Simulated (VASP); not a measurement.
# Mn (Im-3m) in VASP: single point with PBE

Aim: the single point of Mn with PBE.

Everything below comes from runs of VASP 6.6.1. Logs are shortened: lines on timing, memory, paths and dates and some standing lists are left out, and cuts for length are marked.

### Step 1. The cell of the first run

The structure is cubic, space group Im-3m (No. 229). Conventional cell: a = 3.097 Å, b = 3.097 Å, c = 3.097 Å, α = 90.00°, β = 90.00°, γ = 90.00°. Within 3.5 Å of Mn (site symmetry m-3m) lie 14 Mn at 2.68 to 3.10 Å.

This isn't the form of Mn at room conditions, which is a 58-atom cubic cell.

### Step 2. Single point, PBE

File INCAR:

```
SYSTEM = Mn
PREC = Accurate
ENCUT = 680
EDIFF = 1E-6
ISMEAR = -1
SIGMA = 0.1
LREAL = .FALSE.
LASPH = .TRUE.
NELM = 120
ALGO = Normal
ISIF = 2
LWAVE = .FALSE.
LCHARG = .FALSE.
GGA = PE
NBANDS = 14
GGA_COMPAT = .FALSE.
```

File KPOINTS:

```
regular mesh
0
G
  8 8 8
  0 0 0
```

File POSCAR:

```
Mn
1.0
   -1.5485800000      1.5485800000      1.5485800000
    1.5485800000     -1.5485800000      1.5485800000
    1.5485800000      1.5485800000     -1.5485800000
Mn
1
Direct
    0.0000000000      0.0000000000      0.0000000000
```

Potentials or basis: VASP PAW PBE potentials, release 64 (Mn_sv).

On the command line:

```
cat potpaw_PBE.64/Mn_sv/POTCAR > POTCAR
mpirun -np 1 vasp_std > vasp.out
```

OUTCAR:

```text
SYSTEM = Mn
   PREC = Accurate
   ENCUT = 680
   EDIFF = 1E-6
   ISMEAR = -1
   LREAL = .FALSE.
   LASPH = .TRUE.
   NELM = 120
   ISIF = 2
   GGA = PE

 ion  position               nearest neighbor table
   1  0.000  0.000  0.000-

  LATTYP: Found a body centered cubic cell.
 ALAT       =     3.0971600000

  Lattice vectors:

 A1 = (  -1.5485800000,   1.5485800000,   1.5485800000)
 A2 = (   1.5485800000,  -1.5485800000,   1.5485800000)
 A3 = (   1.5485800000,   1.5485800000,  -1.5485800000)

Analysis of symmetry for initial positions (statically):
=====================================================================
 Subroutine PRICEL returns:
 Original cell was already a primitive cell.

 Routine SETGRP: Setting up the symmetry group for a
 body centered cubic supercell.

 Subroutine GETGRP returns: Found 48 space group operations
 (whereof 48 operations were pure point group operations)
 out of a pool of 48 trial point group operations.

The static configuration has the point symmetry O_h .

Analysis of symmetry for dynamics (positions and initial velocities):
=====================================================================
 Subroutine PRICEL returns:
 Original cell was already a primitive cell.

 Routine SETGRP: Setting up the symmetry group for a
 body centered cubic supercell.

 Subroutine GETGRP returns: Found 48 space group operations
 (whereof 48 operations were pure point group operations)
 out of a pool of 48 trial point group operations.

The dynamic configuration has the point symmetry O_h .

 Subroutine INISYM returns: Found 48 space group operations
 (whereof 48 operations are pure point group operations),
 and found     1 'primitive' translations

----------------------------------------------------------------------------------------

                                     Primitive cell

  volume of cell :      14.8546

  direct lattice vectors                    reciprocal lattice vectors
    -1.548580000  1.548580000  1.548580000     0.000000000  0.322876442  0.322876442
     1.548580000 -1.548580000  1.548580000     0.322876442  0.000000000  0.322876442
     1.548580000  1.548580000 -1.548580000     0.322876442  0.322876442  0.000000000

  length of vectors
     2.682219240  2.682219240  2.682219240     0.456616243  0.456616243  0.456616243

  position of ions in fractional coordinates (direct lattice)
     0.000000000  0.000000000  0.000000000

  ion indices of the primitive-cell ions
   primitive index   ion index
                 1           1

----------------------------------------------------------------------------------------

 KPOINTS: regular mesh

Automatic generation of k-mesh.
 Grid dimensions read from file:
 generate k-points for:    8    8    8

 Generating k-lattice:

  Cartesian coordinates                     Fractional coordinates (reciprocal lattice)
     0.000000000  0.040359555  0.040359555     0.125000000  0.000000000  0.000000000
     0.040359555  0.000000000  0.040359555     0.000000000  0.125000000  0.000000000
     0.040359555  0.040359555  0.000000000     0.000000000  0.000000000  0.125000000

  Length of vectors
     0.057077030  0.057077030  0.057077030

  Shift w.r.t. Gamma in fractional coordinates (k-lattice)
     0.000000000  0.000000000  0.000000000

 Subroutine IBZKPT returns following result:
 ===========================================

 Found     29 irreducible k-points:

 Following reciprocal coordinates:
            Coordinates               Weight
  0.000000  0.000000  0.000000      1.000000
  0.125000  0.000000  0.000000     12.000000
  0.250000  0.000000  0.000000     12.000000
  0.375000  0.000000  0.000000     12.000000
  0.500000  0.000000  0.000000      6.000000
  0.125000  0.125000  0.000000     24.000000
[... 16 lines left out ...]
 -0.250000  0.250000  0.250000      6.000000
 -0.375000  0.375000  0.250000     24.000000
 [... further k-points ...]
   k-points           NKPTS =     29   k-points in BZ     NKDIM =     29   number of bands    NBANDS=     14
   number of dos      NEDOS =    301   number of ions     NIONS =      1
   total plane-waves  NPLWV =  13824
   dimension x,y,z NGX =    24 NGY =   24 NGZ =   24
   dimension x,y,z NGXF=    48 NGYF=   48 NGZF=   48
   ions per type =               1
   NGX,Y,Z   is equivalent  to a cutoff of  14.88, 14.88, 14.88 a.u.
   NGXF,Y,Z  is equivalent  to a cutoff of  29.75, 29.75, 29.75 a.u.
 SYSTEM =  Mn
   PREC   = accura    normal or accurate (medium, high low for compatibility)
   ISTART =      0    job   : 0-new  1-cont  2-samecut
   ICHARG =      2    charge: 1-file 2-atom 10-const
   ISPIN  =      1    spin polarized calculation?
   LNONCOLLINEAR =      F non collinear calculations
   LSORBIT =      F    spin-orbit coupling
   LASPH  =      T    aspherical Exc in radial PAW
   ENCUT  =  680.0 eV  49.98 Ry    7.07 a.u.   5.70  5.70  5.70*2*pi/ulx,y,z
   NELM   =    120;   NELMIN=  2; NELMDL= -5     # of ELM steps
   EDIFF  = 0.1E-05   stopping-criterion for ELM
   LREAL  =      F    real-space projection
   EDIFFG = 0.1E-04   stopping-criterion for IOM
   NSW    =      0    number of steps for IOM
   IBRION =     -1    ionic relax: 0-MD 1-quasi-New 2-CG
   NFREE  =      0    steps in history (QN), initial steepest desc. (CG)
   ISIF   =      2    stress and relaxation
   ISYM   =      2    0-nonsym 1-usesym 2-fastsym
   POTIM  = 0.5000    time-step for ionic-motion
   TEBEG  =    0.0;   TEEND  =   0.0 temperature during run
   PSTRESS=    0.0 pullay stress
   NELECT =      15.0000    total number of electrons
   NUPDOWN=      -1.0000    fix difference up-down
   EMIN   =  10.00;   EMAX   =-10.00  energy-range for DOS
   EFERMI =   0.00;   METHOD = LEGACY
   ISMEAR =    -1;   SIGMA  =   0.10  broadening in eV -4-tet -1-fermi 0-gaus
   EFERMI_NEDOS =   21; number of points for ismear=-14 and -15
   IALGO  =     38    algorithm
   IMIX   =      4    mixing-type and parameters
     AMIX     =   0.40;   BMIX     =  1.00
     AMIX_MAG =   1.60;   BMIX_MAG =  1.00
  volume/ion in A,a.u.               =      14.85       100.24
  Fermi-wavevector in a.u.,A,eV,Ry     =   1.642423  3.103729 36.702428  2.697552
  Thomas-Fermi vector in A             =   2.732728
   LORBIT       =      0    0 simple, 1 ext, 2 COOP (PROOUT), +10 PAW based schemes
   GGA     = PE    functional components
   LHFCALC =     F    Hartree Fock is set to
   AEXX    =    0.0000 exact exchange contribution
   IVDW    =     0    specifies the selected vdW correction
   LEPSILON=     F    determine dielectric tensor
   LRPA    =     F    only Hartree local field effects (RPA)
 non-spin polarized calculation
  energy-cutoff  :      680.00
  volume of cell :       14.85
 maximum number of plane-waves:       611
   NGX = 11   NGY = 11   NGZ = 11

 number of electron      15.0000003 magnetization

 Free energy of the ion-electron system (eV)
  ---------------------------------------------------
  ext. energy  EPLUGINS =         0.00000000
  ---------------------------------------------------
  free energy    TOTEN  =        -8.25597638 eV

  energy without entropy =       -8.14985624  energy(sigma->0) =       -8.20291631

 E-fermi :   9.2999     XC(G=0): -12.2569

 val. band max:        9.2936380281   @ k =   0.2500   0.0000   0.0000
 cond. band min:       9.3218449280   @ k =   0.2500   0.1250   0.0000
 fundamental gap:      0.0282068999
 Fermi energy:         9.2999074112

 k-point     1 :       0.0000    0.0000    0.0000
  band No.  band energies     occupation
      1     -70.0781      2.00000
      2     -38.6463      2.00000
      3     -38.6463      2.00000
      4     -38.6463      2.00000
      5       2.2023      2.00000
      6       8.2894      1.99992
      7       8.2894      1.99992
      8       8.2894      1.99992
      9       9.5506      0.15071
     10       9.5506      0.15070
     11      30.3551      0.00000
     12      30.3551      0.00000
     13      30.3551      0.00000
     14      34.8755      0.00000

 k-point     2 :       0.1250    0.0000    0.0000
  band No.  band energies     occupation
      1     -70.0719      2.00000
      2     -38.6843      2.00000
      3     -38.6592      2.00000
      4     -38.6462      2.00000
      5       2.7320      2.00000
      6       8.1465      1.99998
      7       8.2586      1.99994
      8       8.5668      1.99869
      9       9.4245      0.44680
     10       9.5628      0.13458
     11      27.5772      0.00000
     12      29.4956      0.00000
     13      30.0815      0.00000
     14      32.7460      0.00000

 k-point     3 :       0.2500    0.0000    0.0000
  band No.  band energies     occupation
      1     -70.0569      2.00000
      2     -38.7756      2.00000
      3     -38.6903      2.00000
      4     -38.6458      2.00000
      5       4.1575      2.00000
      6       7.8150      2.00000
      7       8.1086      1.99999
      8       9.2936      1.03134
      9       9.3530      0.74065
     10       9.6081      0.08772
     11      22.6759      0.00000
     12      27.2393      0.00000
     13      29.4044      0.00000
     14      29.6493      0.00000
[... 324 lines left out ...]
 k-point    23 :      -0.2500    0.2500    0.2500
  band No.  band energies     occupation
      1     -70.0382      2.00000
      2     -38.7784      2.00000
      3     -38.7375      2.00000
      4     -38.7375      2.00000
      5       5.6729      2.00000
      6       7.9006      2.00000
      7       8.6150      1.99788
      8       8.6150      1.99788
      9       9.2682      1.15717
     10      10.3222      0.00007
     11      23.6598      0.00000
     12      23.6598      0.00000
     13      24.3957      0.00000
     14      25.8685      0.00000

 k-point    24 :      -0.3750    0.3750    0.2500
  band No.  band energies     occupation
      1     -70.0250      2.00000
      2     -38.8384      2.00000
      3     -38.7706      2.00000
      4     -38.7431      2.00000
      5       6.5456      2.00000
      6       7.2901      2.00000
      7       8.6299      1.99754
      8       9.0050      1.90048
      9       9.9770      0.00229
     10      11.6550      0.00000
     11      19.2688      0.00000
     12      21.6639      0.00000
     13      24.1515      0.00000
     14      26.8732      0.00000

 [... further k-points ...]

------------------------ aborting loop because EDIFF is reached ----------------------------------------

  FORCE on cell =-STRESS in cart. coord.  units (eV):
  Direction    XX          YY          ZZ          XY          YZ          ZX
  --------------------------------------------------------------------------------------
  -------------------------------------------------------------------------------------
  Total       -4.0233280     -4.0233280     -4.0233280      0.0000000      0.0000000      0.0000000
  in kB     -433.9454039   -433.9454039   -433.9454039      0.0000000      0.0000000      0.0000000
  external PRESSURE =    -433.9454039 kB  Pullay stress =       0.0000000 kB

 VOLUME and BASIS-vectors are now :
 -----------------------------------------------------------------------------
  energy-cutoff  :      680.00
  volume of cell :       14.85
      direct lattice vectors                 reciprocal lattice vectors
    -1.548580000  1.548580000  1.548580000     0.000000000  0.322876442  0.322876442
     1.548580000 -1.548580000  1.548580000     0.322876442  0.000000000  0.322876442
     1.548580000  1.548580000 -1.548580000     0.322876442  0.322876442  0.000000000

 POSITION                                       TOTAL-FORCE (eV/Angst)
 -----------------------------------------------------------------------------------
      0.00000      0.00000      0.00000        -0.000000      0.000000      0.000000
 -----------------------------------------------------------------------------------
    total drift:                                0.000000      0.000000     -0.000000

  FREE ENERGIE OF THE ION-ELECTRON SYSTEM (eV)
  ---------------------------------------------------
  free  energy   TOTEN  =        -8.2559763846 eV

  energy  without entropy=       -8.1498562368  energy(sigma->0) =       -8.20291631
```

Wall time 6.5 s (1 thread of Intel Xeon Platinum 8375C at 2.90GHz (Ice Lake), shared host); peak memory 0.14 GiB.

Results:

| Property | Result |
| --- | --- |
| Free energy | -8.2560 eV |
| Pressure | -43.4 GPa |
| Band gap on the k mesh | zero (an odd number of electrons rules out a gap without spin polarisation) |

Caveat: the cell stands under tension; the run has no spin polarisation. Spin polarisation is off, so any magnetic state and its effect on volume and gap are missing.

The gap in the log of VASP goes by the Fermi energy; the results here count the filled bands.